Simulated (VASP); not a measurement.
# Y3AlN4 (Cmmm) in VASP: single point with PBE

Aim: the single point of Y3AlN4 with PBE.

All numbers are computed with VASP 6.6.1; they aren't measurements. Logs are shortened: lines on timing, memory, paths and dates and some standing lists are left out, and cuts for length are marked.

## Step 1: The cell of the first run

The structure is orthorhombic, space group Cmmm (No. 65). Conventional cell: a = 6.653 Å, b = 9.675 Å, c = 3.335 Å, α = 90.00°, β = 90.00°, γ = 90.00°. Y (site symmetry 2/m) has 6 N at 2.36 to 2.42 Å within 3.1 Å. Within 3.1 Å of Y (site symmetry mmm) lie 6 N at 2.38 to 2.48 Å. Al (site symmetry mmm) has 6 N at 2.24 to 2.45 Å within 3.0 Å. N (site symmetry 2mm) has 2 Al at 2.24 Å and 4 Y at 2.42 to 2.48 Å and 1 N at 2.99 Å within 3.0 Å. N (site symmetry m2m) has 5 Y at 2.36 to 2.38 Å and 1 Al at 2.45 Å within 3.1 Å.

## Step 2: Single point, PBE

INCAR reads:

```
SYSTEM = Y3AlN4
PREC = Accurate
ENCUT = 520
EDIFF = 1E-6
ISMEAR = 0
SIGMA = 0.02
LREAL = .FALSE.
LASPH = .TRUE.
NELM = 100
ALGO = Normal
ISIF = 2
LWAVE = .FALSE.
LCHARG = .FALSE.
GGA = PE
NBANDS = 38
```

KPOINTS reads:

```
Automatic mesh
0
G
  8 8 10
  0 0 0
```

POSCAR reads:

```
Y3AlN4
1.0
    3.3264027731     -4.8374030058      0.0000000000
    3.3264027731      4.8374030058      0.0000000000
    0.0000000000      0.0000000000      3.3351127573
Y Al N
3 1 4
Direct
    0.0000000000      0.5000000000      0.0000000000
    0.0000000000      0.0000000000      0.5000000000
    0.5000000000      0.0000000000      0.0000000000
    0.5000000000      0.5000000000      0.5000000000
    0.7243549005      0.7243549005      0.0000000000
    0.7536791282      0.2463208718      0.5000000000
    0.2463208718      0.7536791282      0.5000000000
    0.2756450995      0.2756450995      0.0000000000
```

Potentials or basis: VASP PAW PBE potentials, release 64 (Y_sv, Al, N).

Started as:

```sh
$ cat potpaw_PBE.64/Y_sv/POTCAR potpaw_PBE.64/Al/POTCAR potpaw_PBE.64/N/POTCAR > POTCAR
$ mpirun -np 1 vasp_std > vasp.out
```

OUTCAR:

```text
SYSTEM = Y3AlN4
   PREC = Accurate
   ENCUT = 520
   EDIFF = 1E-6
   ISMEAR = 0
   LREAL = .FALSE.
   LASPH = .TRUE.
   NELM = 100
   ISIF = 2
   GGA = PE

 ion  position               nearest neighbor table
   1  0.000  0.500  0.000-   6 2.36   7 2.36   6 2.36   7 2.36   5 2.42   8 2.42   3 3.33   3 3.33
                             4 3.38   2 3.38   4 3.38   2 3.38   2 3.38   4 3.38   4 3.38   2 3.38
   2  0.000  0.000  0.500-   6 2.38   7 2.38   5 2.48   8 2.48   5 2.48   8 2.48   4 3.33   4 3.33
                             3 3.38   3 3.38   1 3.38   1 3.38   1 3.38   3 3.38   3 3.38   1 3.38
   3  0.500  0.000  0.000-   6 2.36   7 2.36   6 2.36   7 2.36   5 2.42   8 2.42   1 3.33   1 3.33
                             4 3.38   2 3.38   4 3.38   4 3.38   4 3.38   2 3.38   2 3.38   2 3.38
   4  0.500  0.500  0.500-   5 2.24   8 2.24   5 2.24   8 2.24   7 2.45   6 2.45   2 3.33   2 3.33
                             3 3.38   1 3.38   3 3.38   3 3.38   3 3.38   1 3.38   1 3.38   1 3.38
   5  0.724  0.724  0.000-   4 2.24   4 2.24   1 2.42   3 2.42   2 2.48   2 2.48
   6  0.754  0.246  0.500-   1 2.36   3 2.36   1 2.36   3 2.36   2 2.38   4 2.45
   7  0.246  0.754  0.500-   1 2.36   3 2.36   1 2.36   3 2.36   2 2.38   4 2.45
   8  0.276  0.276  0.000-   4 2.24   4 2.24   1 2.42   3 2.42   2 2.48   2 2.48

  LATTYP: Found a base centered orthorhombic cell.
 ALAT       =     6.6528055462
 B/A-ratio  =     1.4542445205
 C/A-ratio  =     0.5013092197

  Lattice vectors:

 A1 = (   3.3264027731,  -4.8374030058,   0.0000000000)
 A2 = (   3.3264027731,   4.8374030058,   0.0000000000)
 A3 = (   0.0000000000,   0.0000000000,   3.3351127573)

Analysis of symmetry for initial positions (statically):
=====================================================================
 Subroutine PRICEL returns:
 Original cell was already a primitive cell.

 Routine SETGRP: Setting up the symmetry group for a
 base centered orthorhombic supercell.

 Subroutine GETGRP returns: Found  8 space group operations
 (whereof  8 operations were pure point group operations)
 out of a pool of  8 trial point group operations.

The static configuration has the point symmetry D_2h.

Analysis of symmetry for dynamics (positions and initial velocities):
=====================================================================
 Subroutine PRICEL returns:
 Original cell was already a primitive cell.

 Routine SETGRP: Setting up the symmetry group for a
 base centered orthorhombic supercell.

 Subroutine GETGRP returns: Found  8 space group operations
 (whereof  8 operations were pure point group operations)
 out of a pool of  8 trial point group operations.

The dynamic configuration has the point symmetry D_2h.

[... 121 lines left out ...]
   NELECT =      56.0000    total number of electrons
   NUPDOWN=      -1.0000    fix difference up-down
   EMIN   =  10.00;   EMAX   =-10.00  energy-range for DOS
   EFERMI =   0.00;   METHOD = LEGACY
   ISMEAR =     0;   SIGMA  =   0.02  broadening in eV -4-tet -1-fermi 0-gaus
   EFERMI_NEDOS =   21; number of points for ismear=-14 and -15
   IALGO  =     38    algorithm
   IMIX   =      4    mixing-type and parameters
     AMIX     =   0.40;   BMIX     =  1.00
     AMIX_MAG =   1.60;   BMIX_MAG =  1.00
  volume/ion in A,a.u.               =      13.42        90.54
  Fermi-wavevector in a.u.,A,eV,Ry     =   1.317938  2.490542 23.632782  1.736960
  Thomas-Fermi vector in A             =   2.447943
   LORBIT       =      0    0 simple, 1 ext, 2 COOP (PROOUT), +10 PAW based schemes
   GGA     = PE    functional components
   LHFCALC =     F    Hartree Fock is set to
   AEXX    =    0.0000 exact exchange contribution
   IVDW    =     0    specifies the selected vdW correction
   LEPSILON=     F    determine dielectric tensor
   LRPA    =     F    only Hartree local field effects (RPA)
 non-spin polarized calculation
 Gauss-broadening in eV      SIGMA  =   0.02
  energy-cutoff  :      520.00
  volume of cell :      107.33
 maximum number of plane-waves:      2918
 NGX is ok and might be reduce to    48

 number of electron      55.9999998 magnetization

 Free energy of the ion-electron system (eV)
  ---------------------------------------------------
  ext. energy  EPLUGINS =         0.00000000
  ---------------------------------------------------
  free energy    TOTEN  =       -67.41766718 eV

  energy without entropy =      -67.41766718  energy(sigma->0) =      -67.41766718

 E-fermi :   5.0877     XC(G=0): -11.2995

 val. band max:        4.9488046033   @ k =   0.0000   0.0000   0.0000
 cond. band min:       5.4135639652   @ k =   0.0000   0.0000   0.0000
 fundamental gap:      0.4647593618
 Fermi energy:         5.0876863536

 k-point     1 :       0.0000    0.0000    0.0000
  band No.  band energies     occupation
      1     -36.2870      2.00000
      2     -35.5486      2.00000
      3     -35.4891      2.00000
      4     -16.9123      2.00000
      5     -16.6887      2.00000
      6     -16.1263      2.00000
[... 973 lines left out ...]
     37      10.9339      0.00000
     38      11.4368      0.00000

 [... further k-points ...]

------------------------ aborting loop because EDIFF is reached ----------------------------------------

  FORCE on cell =-STRESS in cart. coord.  units (eV):
  Direction    XX          YY          ZZ          XY          YZ          ZX
  --------------------------------------------------------------------------------------
  -------------------------------------------------------------------------------------
  Total       -0.1354405     -0.1275294     -0.1374918     -0.0000000      0.0000000      0.0000000
  in kB       -2.0217693     -1.9036774     -2.0523889     -0.0000000      0.0000000      0.0000000
  external PRESSURE =      -1.9926119 kB  Pullay stress =       0.0000000 kB

 VOLUME and BASIS-vectors are now :
 -----------------------------------------------------------------------------
  energy-cutoff  :      520.00
  volume of cell :      107.33
      direct lattice vectors                 reciprocal lattice vectors
     3.326402773 -4.837403006  0.000000000     0.150312525 -0.103361246  0.000000000
     3.326402773  4.837403006  0.000000000     0.150312525  0.103361246  0.000000000
     0.000000000  0.000000000  3.335112757     0.000000000  0.000000000  0.299839937

 POSITION                                       TOTAL-FORCE (eV/Angst)
 -----------------------------------------------------------------------------------
      1.66320      2.41870      0.00000        -0.000000      0.000000      0.000000
      0.00000      0.00000      1.66756         0.000000      0.000000      0.000000
      1.66320     -2.41870      0.00000         0.000000      0.000000      0.000000
      3.32640      0.00000      1.66756         0.000000     -0.000000      0.000000
      4.81899      0.00000      0.00000         0.000238      0.000000      0.000000
      3.32640     -2.45430      1.66756         0.000000      0.000945      0.000000
      3.32640      2.45430      1.66756         0.000000     -0.000945     -0.000000
      1.83381      0.00000      0.00000        -0.000238      0.000000     -0.000000
 -----------------------------------------------------------------------------------
    total drift:                                0.000000     -0.000000      0.000000

  FREE ENERGIE OF THE ION-ELECTRON SYSTEM (eV)
  ---------------------------------------------------
  free  energy   TOTEN  =       -67.4176671757 eV

  energy  without entropy=      -67.4176671757  energy(sigma->0) =      -67.41766718
```

stdout:

```text
POSCAR found type information on POSCAR Y AlN
 POSCAR found :  3 types and       8 ions
 scaLAPACK will be used
 LDA part: xc-table for (Slater+PW92), standard interpolation
 POSCAR, INCAR and KPOINTS ok, starting setup
 FFT: planning ... GRIDC
 FFT: planning ... GRID_SOFT
 FFT: planning ... GRID
 WAVECAR not read
 entering main loop
```

It took 12 min on 1 thread of Intel Xeon 8481C, shared host; peak memory 0.57 GiB.

What came out:

```
Free energy            : -67.4177 eV
Pressure               : -0.2 GPa
Band gap on the k mesh : 0.46 eV
```

Caveat: semilocal functionals underestimate gaps, and a narrow one can read as zero. A k mesh can miss the band edges.
